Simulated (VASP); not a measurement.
# C in VASP: single point with PBEsol

Aim: the single point of C with PBEsol.

Program: VASP 6.6.1. These are calculated values, not measurements. Logs are shortened: lines on timing, memory, paths and dates and some standing lists are left out, and cuts for length are marked.

## Step 1: The cell of the first run

The cell holds a wire or tube with vacuum around it, 24 atoms: a = 13.400 Å, b = 14.300 Å, c = 6.438 Å, α = 90.00°, β = 90.00°, γ = 90.00°.

## Step 2: Single point, PBEsol, collinear spin

File INCAR:

```
SYSTEM = C
PREC = Accurate ; ENCUT = 520
EDIFF = 1E-7 ; ISMEAR = 0
SIGMA = 0.05 ; LREAL = Auto
LASPH = .TRUE. ; NELM = 150
ALGO = Normal ; ISIF = 2
LWAVE = .FALSE. ; LCHARG = .FALSE.
ISPIN = 2 ; MAGMOM = 0.3 0.3 0.3 0.3 0.3 0.3 0.3 0.3 0.3 0.3 0.3 0.3 0.3 0.3 0.3 0.3 0.3 0.3 0.3 0.3 0.3 0.3 0.3 0.3
LORBIT = 11 ; GGA = PS
NBANDS = 70
```

File KPOINTS:

```
regular mesh
0
G
  1 1 6
  0 0 0
```

File POSCAR:

```
C
1.0
   13.4000000000      0.0000000000      0.0000000000
    0.0000000000     14.3000000000      0.0000000000
    0.0000000000      0.0000000000      6.4384480218
C
24
Direct
    0.5773866202      0.5000000000      0.1699418337
    0.4712642722      0.3750279134      0.5328747040
    0.4712642722      0.6249720866      0.5328747040
    0.3347105942      0.5000000000      0.8754715355
    0.6665910241      0.5000000000      0.0442514210
    0.3310808662      0.5000000000      0.6797913820
    0.3505694932      0.5000000000      0.4762435413
    0.6491515886      0.5000000000      0.8345047004
    0.3674531682      0.5000000000      0.0701092052
    0.5867349540      0.5000000000      0.4050876156
    0.4504125536      0.3554837953      0.7340543249
    0.4504125536      0.6445162047      0.7340543249
    0.4151866606      0.4192713894      0.1768634412
    0.5761397156      0.4171233745      0.5313497007
    0.5265198851      0.6167797189      0.8759753630
    0.5127025950      0.4124452277      0.0780046341
    0.4010998264      0.5829309767      0.3862974143
    0.6065639534      0.5821083880      0.7402131338
    0.4151866606      0.5807286106      0.1768634412
    0.5761397156      0.5828766255      0.5313497007
    0.5265198851      0.3832202811      0.8759753630
    0.5127025950      0.5875547723      0.0780046341
    0.4010998264      0.4170690233      0.3862974143
    0.6065639534      0.4178916120      0.7402131338
```

Potentials or basis: VASP PAW PBE potentials, release 64 (C).

Launch:

```console
> cat potpaw_PBE.64/C/POTCAR > POTCAR
> mpirun -np 1 vasp_std > vasp.out
```

OUTCAR:

```text
SYSTEM = C
   PREC = Accurate
   ENCUT = 520
   EDIFF = 1E-7
   ISMEAR = 0
   LREAL = Auto
   LASPH = .TRUE.
   NELM = 150
   ISIF = 2
   ISPIN = 2
   LORBIT = 11
   GGA = PS

 ion  position               nearest neighbor table
   1  0.577  0.500  0.170-   5 1.44  10 1.52  16 1.63  22 1.63
   2  0.471  0.375  0.533-  11 1.35  23 1.46  14 1.53
   3  0.471  0.625  0.533-  12 1.35  17 1.46  20 1.53
   4  0.335  0.500  0.875-   6 1.26   9 1.33
   5  0.667  0.500  0.044-   8 1.37   1 1.44
   6  0.331  0.500  0.680-   4 1.26   7 1.34
   7  0.351  0.500  0.476-   6 1.34  17 1.48  23 1.48
   8  0.649  0.500  0.835-   5 1.37  18 1.44  24 1.44
   9  0.367  0.500  0.070-   4 1.33  13 1.49  19 1.49
  10  0.587  0.500  0.405-  14 1.44  20 1.44   1 1.52
  11  0.450  0.355  0.734-   2 1.35  21 1.43
  12  0.450  0.645  0.734-   3 1.35  15 1.43
  13  0.415  0.419  0.177-  23 1.36  16 1.46   9 1.49
  14  0.576  0.417  0.531-  24 1.41  10 1.44   2 1.53
  15  0.527  0.617  0.876-  22 1.38  12 1.43  18 1.47
  16  0.513  0.412  0.078-  21 1.38  13 1.46   1 1.63
  17  0.401  0.583  0.386-  19 1.36   3 1.46   7 1.48
  18  0.607  0.582  0.740-  20 1.41   8 1.44  15 1.47
  19  0.415  0.581  0.177-  17 1.36  22 1.46   9 1.49
  20  0.576  0.583  0.531-  18 1.41  10 1.44   3 1.53
  21  0.527  0.383  0.876-  16 1.38  11 1.43  24 1.47
  22  0.513  0.588  0.078-  15 1.38  19 1.46   1 1.63
  23  0.401  0.417  0.386-  13 1.36   2 1.46   7 1.48
  24  0.607  0.418  0.740-  14 1.41   8 1.44  21 1.47

  LATTYP: Found a simple orthorhombic cell.
 ALAT       =     6.4384480218
 B/A-ratio  =     2.0812469021
 C/A-ratio  =     2.2210321418

  Lattice vectors:

 A1 = (   0.0000000000,   0.0000000000,   6.4384480218)
 A2 = (  13.4000000000,   0.0000000000,   0.0000000000)
 A3 = (   0.0000000000,  14.3000000000,   0.0000000000)

Analysis of symmetry for initial positions (statically):
=====================================================================
 Subroutine PRICEL returns:
 Original cell was already a primitive cell.

 Routine SETGRP: Setting up the symmetry group for a
 simple orthorhombic supercell.

 Subroutine GETGRP returns: Found  2 space group operations
 (whereof  2 operations were pure point group operations)
 out of a pool of  8 trial point group operations.

The static configuration has the point symmetry C_1h.

Analysis of symmetry for dynamics (positions and initial velocities):
[... 184 lines left out ...]
 NGX is ok and might be reduce to    98

 number of electron      96.0000000 magnetization       1.5250895

 Free energy of the ion-electron system (eV)
  ---------------------------------------------------
  ext. energy  EPLUGINS =         0.00000000
  ---------------------------------------------------
  free energy    TOTEN  =      -204.22560688 eV

  energy without entropy =     -204.21771859  energy(sigma->0) =     -204.22166273

 E-fermi :  -3.9392     XC(G=0):  -2.4945

 val. band max:       -3.9637506080   @ k =   0.0000   0.0000   0.3333
 cond. band min:      -3.9130805645   @ k =   0.0000   0.0000   0.1667
 fundamental gap:      0.0506700435
 Fermi energy:        -3.9391992563

 spin component 1

 k-point     1 :       0.0000    0.0000    0.0000
  band No.  band energies     occupation
      1     -23.4415      1.00000
      2     -22.0449      1.00000
      3     -21.6095      1.00000
      4     -21.2212      1.00000
      5     -19.8550      1.00000
      6     -19.6193      1.00000
[... 241 lines left out ...]
     59       0.3795      0.00000
     60       0.8403      0.00000
 Fermi energy:        -3.9391992563

 spin component 2

 k-point     1 :       0.0000    0.0000    0.0000
  band No.  band energies     occupation
      1     -23.4070      1.00000
      2     -22.0267      1.00000
      3     -21.4864      1.00000
      4     -21.1659      1.00000
      5     -19.8077      1.00000
      6     -19.5797      1.00000
[... 241 lines left out ...]
     59       0.5731      0.00000
     60       0.8974      0.00000
 [bands above 60 left out]

------------------------ aborting loop because EDIFF is reached ----------------------------------------

  FORCE on cell =-STRESS in cart. coord.  units (eV):
  Direction    XX          YY          ZZ          XY          YZ          ZX
  --------------------------------------------------------------------------------------
  -------------------------------------------------------------------------------------
  Total        1.7051537      3.6790399     -0.8273121      0.0000000      0.0000000     -1.4965451
  in kB        2.2143797      4.7777459     -1.0743800      0.0000000      0.0000000     -1.9434723
  external PRESSURE =       1.9725819 kB  Pullay stress =       0.0000000 kB

 VOLUME and BASIS-vectors are now :
 -----------------------------------------------------------------------------
  energy-cutoff  :      520.00
  volume of cell :     1233.74
      direct lattice vectors                 reciprocal lattice vectors
    13.400000000  0.000000000  0.000000000     0.074626866  0.000000000  0.000000000
     0.000000000 14.300000000  0.000000000     0.000000000  0.069930070  0.000000000
     0.000000000  0.000000000  6.438448022     0.000000000  0.000000000  0.155316933

 POSITION                                       TOTAL-FORCE (eV/Angst)
 -----------------------------------------------------------------------------------
      7.73698      7.15000      1.09416         0.014213      0.000000      0.203395
      6.31494      5.36290      3.43089         0.273592      0.083490     -0.219897
      6.31494      8.93710      3.43089         0.273592     -0.083490     -0.219897
      4.48512      7.15000      5.63668        -0.303492      0.000000     -0.216130
      8.93232      7.15000      0.28491        -0.068093      0.000000     -0.183206
      4.43648      7.15000      4.37680        -0.343975      0.000000      0.460047
[... 16 lines left out ...]
      5.37474      5.96409      2.48716        -0.023451     -0.221316     -0.052476
      8.12796      5.97585      4.76582         0.199744     -0.121216      0.022404
 -----------------------------------------------------------------------------------
    total drift:                               -0.015732     -0.000000     -0.008293

  FREE ENERGIE OF THE ION-ELECTRON SYSTEM (eV)
  ---------------------------------------------------
  free  energy   TOTEN  =      -204.2256068786 eV

  energy  without entropy=     -204.2177185867  energy(sigma->0) =     -204.22166273

 total charge

# of ion       s       p       d       tot
------------------------------------------
    1        0.835   1.649   0.000   2.484
    2        0.861   1.722   0.000   2.583
    3        0.861   1.722   0.000   2.583
    4        0.902   1.778   0.000   2.680
    5        0.914   1.536   0.000   2.450
    6        0.913   1.741   0.000   2.654
[... 16 lines left out ...]
   23        0.864   1.735   0.000   2.600
   24        0.858   1.749   0.000   2.606
--------------------------------------------------
tot         20.802  41.052   0.000  61.854

 magnetization (x)

# of ion       s       p       d       tot
------------------------------------------
    1        0.002   0.003   0.000   0.005
    2        0.002  -0.023   0.000  -0.021
    3        0.002  -0.023   0.000  -0.021
    4        0.004   0.032   0.000   0.035
    5        0.004   0.043   0.000   0.047
    6        0.001   0.006   0.000   0.007
[... 16 lines left out ...]
   23        0.000  -0.000   0.000  -0.000
   24        0.002   0.003   0.000   0.004
--------------------------------------------------
tot          0.162   0.716   0.000   0.878
```

OSZICAR:

```text
N       E                     dE             d eps       ncg     rms          rms(c)
DAV:   1     0.836066678544E+03    0.83607E+03   -0.34179E+04  1232   0.100E+03
[... 13 lines left out ...]
DAV:  94    -0.204225630010E+03    0.46560E-05   -0.60403E-08   936   0.902E-04    0.499E-02
DAV:  95    -0.204225635330E+03   -0.53197E-05   -0.16343E-07   870   0.130E-03    0.499E-02
DAV:  96    -0.204225590516E+03    0.44814E-04   -0.12043E-05  1156   0.107E-02    0.513E-02
DAV:  97    -0.204225601765E+03   -0.11249E-04   -0.11529E-06  1202   0.384E-03    0.507E-02
DAV:  98    -0.204225602211E+03   -0.44643E-06   -0.20363E-08   848   0.519E-04    0.508E-02
DAV:  99    -0.204225606953E+03   -0.47419E-05   -0.12079E-07   832   0.122E-03    0.505E-02
DAV: 100    -0.204225606879E+03    0.74468E-07   -0.24713E-08   804   0.573E-04
   1 F= -.20422561E+03 E0= -.20422166E+03  d E =-.788829E-02  mag=     1.5290
```

stdout:

```text
POSCAR found type information on POSCAR C
 POSCAR found :  1 types and      24 ions
 scaLAPACK will be used
 -----------------------------------------------------------------------------
|                                                                             |
|                                                                             |
|     You enforced a specific xc type in the INCAR file but a different       |
|     I HOPE YOU KNOW WHAT YOU ARE DOING!                                     |
|                                                                             |
 -----------------------------------------------------------------------------

 LDA part: xc-table for (Slater+PW92), standard interpolation
 POSCAR, INCAR and KPOINTS ok, starting setup
 FFT: planning ... GRIDC
 FFT: planning ... GRID_SOFT
 FFT: planning ... GRID
 WAVECAR not read
 entering main loop
```

Wall time 46 min (1 thread of Intel Xeon 6975P-C (Granite Rapids), shared host); peak memory 1.6 GiB.

Results:

```
Free energy                                           : -204.2256 eV
Largest force                                         : 0.609 eV/Å
Net moment                                            : 1.53 μB per cell
Site moments                                          : C +0.01, -0.02, +0.04, +0.05, -0.00, -0.04, +0.36, -0.01, +0.03, +0.00 (each value once) μB
Valence electrons inside the program's atomic spheres : C 2.48, 2.58, 2.68, 2.45, 2.65, 2.62, 2.64, 2.61, 2.53, 2.50, 2.55, 2.52, 2.60 (each value once)
```

Forces on the atoms (eV/Å):
```
C    0.014  0.000  0.203
C    0.274  0.083 -0.220
C    0.274 -0.083 -0.220
C   -0.303  0.000 -0.216
C   -0.068  0.000 -0.183
C   -0.344  0.000  0.460
C   -0.084  0.000  0.190
C   -0.021  0.000 -0.304
C   -0.109  0.000 -0.263
C    0.042  0.000 -0.109
C   -0.014 -0.437  0.424
C   -0.014  0.437  0.424
C    0.058 -0.188 -0.001
C   -0.148  0.022  0.109
C    0.224  0.243 -0.138
C   -0.132 -0.108 -0.033
C   -0.023  0.221 -0.052
C    0.200  0.121  0.022
C    0.058  0.188 -0.001
C   -0.148 -0.022  0.109
C    0.224 -0.243 -0.138
C   -0.132  0.108 -0.033
C   -0.023 -0.221 -0.052
C    0.200 -0.121  0.022
```

Levels at points of the mesh, in eV from the Fermi level:
Spin up:
```tsv
k point	band 47	band 48	band 49	band 50	band 51	band 52
(0.00, 0.00, 0.00)	-0.59	-0.58	-0.20	0.64	1.20	1.78
(0.00, 0.00, 0.50)	-0.57	-0.36	0.15	0.43	0.49	1.51
```
Spin down:
```csv
k point,band 43,band 44,band 45,band 46,band 47,band 48,band 49,band 50,band 51,band 52
"(0.00, 0.00, 0.00)",-1.76,-1.44,-0.94,-0.49,-0.25,-0.08,0.74,1.07,1.30,1.95
"(0.00, 0.00, 0.50)",-1.33,-1.03,-0.58,-0.45,-0.22,0.06,0.52,0.64,1.14,1.68
```

Caveat: a moment this small can come from the mesh or the smearing; the PAW data sets were made with another functional, which shifts forces and pressure a little.
